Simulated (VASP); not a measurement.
WSe2, 6 atoms in the cell. The structure is hexagonal, space group P6_3/mmc (No. 194). The conventional cell has a = 3.288 Å, b = 3.288 Å, c = 15.356 Å, α = 90.00°, β = 90.00°, γ = 120.00°. W (site symmetry -6m2) has 6 Se at 2.54 Å and 6 W at 3.29 Å within 3.4 Å. Se (site symmetry 3m) has 3 W at 2.54 Å and 7 Se at 3.29 to 3.38 Å within 3.4 Å. 

```yaml
Program: VASP 6.6.1
Task: single point
Functional: PBE
Potentials_or_basis: VASP PAW PBE potentials, release 64 (W_sv, Se)
Cutoff: 520 eV
k_mesh: 12 × 12 × 2
Occupations: gaussian, width 0.02 eV
Spin: no spin polarisation
Dipole_correction: no
Further_INCAR_settings: ALGO = Normal; EDIFF = 1e-06; NBANDS = 35
```

Potentials or basis: VASP PAW PBE potentials, release 64 (W_sv, Se).

Launch:

```sh
$ cat potpaw_PBE.64/W_sv/POTCAR potpaw_PBE.64/Se/POTCAR > POTCAR
$ mpirun -np 1 vasp_std > vasp.out
```

Hardware: 1 thread of Oxide Virtual Turin-like Processor, on a shared host.

Q: Estimate the wall time of this run.

A: Wall time 5.2 min on 1 thread of Oxide Virtual Turin-like Processor (shared host), peak memory 0.3 GiB. Counts: scf iterations 15, k points 38.
